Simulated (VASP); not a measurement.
# Ti2Co (Fd-3m) in VASP: a series of runs, part 2 of 2

VASP 6.6.1.

### Step 3. Single point, LDA, collinear spin, ferromagnetic start

This run uses another cell than the first one, of 11.68 Å³/atom.

INCAR

```
SYSTEM = Ti2Co
ALGO = Normal
EDIFF = 1E-6
ENCUT = 600
GGA_COMPAT = .False.
ISIF = 2
ISMEAR = -1
ISPIN = 2
LASPH = .True.
LCHARG = .False.
LMAXMIX = 4
LORBIT = 11
LREAL = .False.
LWAVE = .False.
MAGMOM = 0 0 0 0 2.5 2.5
NBANDS = 46
NELM = 200
PREC = Accurate
SIGMA = 0.1
```

KPOINTS

```
k-points
0
Gamma
  7 7 7
  0 0 0
```

POSCAR

```
Ti2Co
1.0
    0.0000000000      3.2727614002      3.2727614002
    3.2727614002      0.0000000000      3.2727614002
    3.2727614002      3.2727614002      0.0000000000
Ti Co
4 2
Direct
    0.6250000000      0.6250000000      0.6250000000
    0.1250000000      0.6250000000      0.6250000000
    0.6250000000      0.6250000000      0.1250000000
    0.6250000000      0.1250000000      0.6250000000
    0.0000000000      0.0000000000      0.0000000000
    0.2500000000      0.2500000000      0.2500000000
```

Potentials or basis: VASP PAW LDA potentials, release 64 (Ti_sv, Co).

Launch:

```bash
$ cat potpaw_LDA.64/Ti_sv/POTCAR potpaw_LDA.64/Co/POTCAR > POTCAR
$ mpirun -np 1 vasp_std > vasp.out
```

OUTCAR:

```text
SYSTEM = Ti2Co
   EDIFF = 1E-6
   ENCUT = 600
   ISIF = 2
   ISMEAR = -1
   ISPIN = 2
   LASPH = .True.
   LORBIT = 11
   LREAL = .False.
   NELM = 200
   PREC = Accurate

 ion  position               nearest neighbor table
   1  0.625  0.625  0.625-   2 2.31   3 2.31   4 2.31   3 2.31   4 2.31   2 2.31   6 2.71   5 2.71
                             6 2.71   5 2.71   6 2.71   5 2.71
   2  0.125  0.625  0.625-   1 2.31   3 2.31   4 2.31   1 2.31   3 2.31   4 2.31   5 2.71   6 2.71
                             6 2.71   6 2.71   5 2.71   5 2.71
   3  0.625  0.625  0.125-   1 2.31   1 2.31   2 2.31   4 2.31   4 2.31   2 2.31   6 2.71   5 2.71
                             6 2.71   5 2.71   6 2.71   5 2.71
   4  0.625  0.125  0.625-   1 2.31   3 2.31   1 2.31   2 2.31   3 2.31   2 2.31   6 2.71   5 2.71
                             6 2.71   6 2.71   5 2.71   5 2.71
   5  0.000  0.000  0.000-   4 2.71   2 2.71   1 2.71   3 2.71   3 2.71   3 2.71   1 2.71   2 2.71
                             4 2.71   2 2.71   1 2.71   4 2.71   6 2.83   6 2.83   6 2.83   6 2.83
   6  0.250  0.250  0.250-   3 2.71   1 2.71   2 2.71   4 2.71   2 2.71   4 2.71   1 2.71   4 2.71
                             3 2.71   1 2.71   3 2.71   2 2.71   5 2.83   5 2.83   5 2.83   5 2.83

  LATTYP: Found a face centered cubic cell.
 ALAT       =     6.5455228004

  Lattice vectors:

 A1 = (   0.0000000000,   3.2727614002,   3.2727614002)
 A2 = (   3.2727614002,   0.0000000000,   3.2727614002)
 A3 = (   3.2727614002,   3.2727614002,   0.0000000000)

Analysis of symmetry for initial positions (statically):
=====================================================================
 Subroutine PRICEL returns:
 Original cell was already a primitive cell.

 Routine SETGRP: Setting up the symmetry group for a
 face centered cubic supercell.

 Subroutine GETGRP returns: Found 48 space group operations
 (whereof 24 operations were pure point group operations)
 out of a pool of 48 trial point group operations.

The static configuration has the point symmetry T_d .
 The point group associated with its full space group is O_h .

Analysis of symmetry for dynamics (positions and initial velocities):
[... 194 lines left out ...]
      6     -21.7127      1.00000
[... 949 lines left out ...]
     44      14.3946      0.00000
     45      15.4184      0.00000
 Fermi energy:        10.9987540433

 spin component 2

 k-point     1 :       0.0000    0.0000    0.0000
  band No.  band energies     occupation
      1     -44.6741      1.00000
      2     -43.7150      1.00000
      3     -43.7150      1.00000
      4     -43.7150      1.00000
      5     -23.4975      1.00000
      6     -21.7128      1.00000
[... 949 lines left out ...]
     44      14.3947      0.00000
     45      15.4184      0.00000
 [bands above 45 left out]

------------------------ aborting loop because EDIFF is reached ----------------------------------------

  FORCE on cell =-STRESS in cart. coord.  units (eV):
  Direction    XX          YY          ZZ          XY          YZ          ZX
  --------------------------------------------------------------------------------------
  -------------------------------------------------------------------------------------
  Total       11.9488618     11.9488618     11.9488618      0.0000000      0.0000000      0.0000000
  in kB      273.0637755    273.0637755    273.0637755      0.0000000      0.0000000      0.0000000
  external PRESSURE =     273.0637755 kB  Pullay stress =       0.0000000 kB

 VOLUME and BASIS-vectors are now :
 -----------------------------------------------------------------------------
  energy-cutoff  :      600.00
  volume of cell :       70.11
      direct lattice vectors                 reciprocal lattice vectors
     0.000000000  3.272761400  3.272761400    -0.152776185  0.152776185  0.152776185
     3.272761400  0.000000000  3.272761400     0.152776185 -0.152776185  0.152776185
     3.272761400  3.272761400  0.000000000     0.152776185  0.152776185 -0.152776185

 POSITION                                       TOTAL-FORCE (eV/Angst)
 -----------------------------------------------------------------------------------
      4.09095      4.09095      4.09095        -0.000000      0.000000      0.000000
      4.09095      2.45457      2.45457        -0.000000      0.000000      0.000000
      2.45457      2.45457      4.09095        -0.000000      0.000000      0.000000
      2.45457      4.09095      2.45457        -0.000000      0.000000      0.000000
      0.00000      0.00000      0.00000         0.000000      0.000000      0.000000
      1.63638      1.63638      1.63638        -0.000000     -0.000000     -0.000000
 -----------------------------------------------------------------------------------
    total drift:                                0.000000      0.000000      0.000000

  FREE ENERGIE OF THE ION-ELECTRON SYSTEM (eV)
  ---------------------------------------------------
  free  energy   TOTEN  =       -47.4755948639 eV

  energy  without entropy=      -47.2035635986  energy(sigma->0) =      -47.33957923

 total charge

# of ion       s       p       d       tot
------------------------------------------
    1        2.319   6.173   2.474  10.967
    2        2.319   6.173   2.474  10.967
    3        2.319   6.173   2.474  10.967
    4        2.319   6.173   2.474  10.967
    5        0.492   0.509   7.276   8.276
    6        0.492   0.509   7.276   8.276
--------------------------------------------------
tot         10.262  25.708  24.450  60.419

 magnetization (x)

# of ion       s       p       d       tot
------------------------------------------
    1       -0.000  -0.000  -0.000  -0.000
    2       -0.000  -0.000  -0.000  -0.000
    3       -0.000  -0.000  -0.000  -0.000
    4       -0.000  -0.000  -0.000  -0.000
    5        0.000   0.000   0.001   0.001
    6        0.000   0.000   0.001   0.001
--------------------------------------------------
tot         -0.000  -0.000   0.001   0.001
```

Wall time 6.3 min (1 thread of Oxide Virtual Turin-like, shared host); peak memory 0.25 GiB.

What came out:

```
Free energy                                           : -47.4756 eV
Pressure                                              : 27.3 GPa
Band gap on the k mesh                                : zero (filled and empty bands overlap)
Net moment                                            : 0.00 μB per cell
Valence electrons inside the program's atomic spheres : Ti 10.97; Co 8.28
```

Caveat: the cell stands under pressure; the moments typed at the start vanished in this run.

### Step 4. Single point, LDA, collinear spin, ferromagnetic start

This run uses another cell than the first one, of 12.19 Å³/atom.

INCAR

```
PREC = Accurate ; ENCUT = 600
EDIFF = 1E-6 ; ISMEAR = -1
SIGMA = 0.1 ; LREAL = F
LASPH = T ; NELM = 200
ALGO = Normal ; ISIF = 2
LWAVE = F ; LCHARG = F
ISPIN = 2 ; MAGMOM = 0 0 0 0 2.5 2.5
LORBIT = 11 ; LMAXMIX = 4
NBANDS = 46 ; GGA_COMPAT = F
```

KPOINTS

```
regular mesh
0
Gamma
  7 7 7
```

Edit POSCAR of step 3 so:

```diff
@@ -2,5 +2,5 @@
 1.0
-    0.0000000000      3.2727614002      3.2727614002
-    3.2727614002      0.0000000000      3.2727614002
-    3.2727614002      3.2727614002      0.0000000000
+    0.0000000000      3.3195214520      3.3195214520
+    3.3195214520      0.0000000000      3.3195214520
+    3.3195214520      3.3195214520      0.0000000000
 Ti Co
```

Launch:

```bash
$ cat potpaw_LDA.64/Ti_sv/POTCAR potpaw_LDA.64/Co/POTCAR > POTCAR
$ mpirun -np 1 vasp_std > vasp.out
```

Wall time 7.7 min (1 thread of Oxide Virtual Turin-like, shared host); peak memory 0.25 GiB.

It converged, with:

* Free energy: -47.9016 eV
* Pressure: 17.7 GPa
* Band gap on the k mesh: zero (filled and empty bands overlap)
* Net moment: 0.00 μB per cell
* Valence electrons inside the program's atomic spheres: Ti 10.88; Co 8.21

Levels at points of the mesh, in eV from the Fermi level:
Spin up:
```csv
k point,band 30,band 31,band 32,band 33,band 34,band 35,band 36,band 37
"(0.00, 0.00, 0.00)",-1.04,-1.04,0.04,0.04,0.06,0.06,0.06,4.12
```
Spin down:
```csv
k point,band 31,band 32,band 33,band 34,band 35,band 36
"(0.00, 0.00, 0.00)",-1.05,0.04,0.04,0.06,0.06,0.06
```

Caveat: the cell stands under pressure; the moments typed at the start vanished in this run.

### Step 5. Single point, LDA, collinear spin, ferromagnetic start

This run uses another cell than the first one, of 12.70 Å³/atom.

INCAR

```
  PREC = Accurate
  ENCUT = 600
  EDIFF = 1E-6
  ISMEAR = -1
  SIGMA = 0.1
  LREAL = False
  LASPH = True
  NELM = 200
  ALGO = Normal
  ISIF = 2
  LWAVE = False
  LCHARG = False
  ISPIN = 2
  MAGMOM = 0 0 0 0 2.5 2.5
  LORBIT = 11
  LMAXMIX = 4
  GGA = CA
  NBANDS = 46
  GGA_COMPAT = False
```

KPOINTS is that of step 4.

Edit POSCAR of step 4 so:

```diff
@@ -2,5 +2,5 @@
 1.0
-    0.0000000000      3.3195214520      3.3195214520
-    3.3195214520      0.0000000000      3.3195214520
-    3.3195214520      3.3195214520      0.0000000000
+    0.0000000000      3.3650000000      3.3650000000
+    3.3650000000      0.0000000000      3.3650000000
+    3.3650000000      3.3650000000      0.0000000000
 Ti Co
```

Launch:

```bash
$ cat potpaw_LDA.64/Ti_sv/POTCAR potpaw_LDA.64/Co/POTCAR > POTCAR
$ mpirun -np 1 vasp_std > vasp.out
```

Wall time 7.4 min (1 thread of Oxide Virtual Turin-like, shared host); peak memory 0.26 GiB.

The run converged. Its results:

```yaml
Free_energy: -48.1603 eV
Pressure: 9.6 GPa
Band_gap_on_the_k_mesh: zero (filled and empty bands overlap)
Net_moment: 0.00 μB per cell
Valence_electrons_inside_the_program's_atomic_spheres: Ti 10.80; Co 8.14
```

Levels at points of the mesh, in eV from the Fermi level:
Spin up:
| k point | band 30 | band 31 | band 32 | band 33 | band 34 | band 35 | band 36 | band 37 |
| --- | --- | --- | --- | --- | --- | --- | --- | --- |
| (0.00, 0.00, 0.00) | -1.01 | -1.01 | 0.05 | 0.05 | 0.05 | 0.05 | 0.05 | 3.95 |
Spin down:
```csv
k point,band 30,band 31,band 32,band 33,band 34,band 35,band 36,band 37
"(0.00, 0.00, 0.00)",-1.01,-1.01,0.05,0.05,0.05,0.05,0.05,3.95
```

Caveat: the cell stands under pressure; the moments typed at the start vanished in this run.
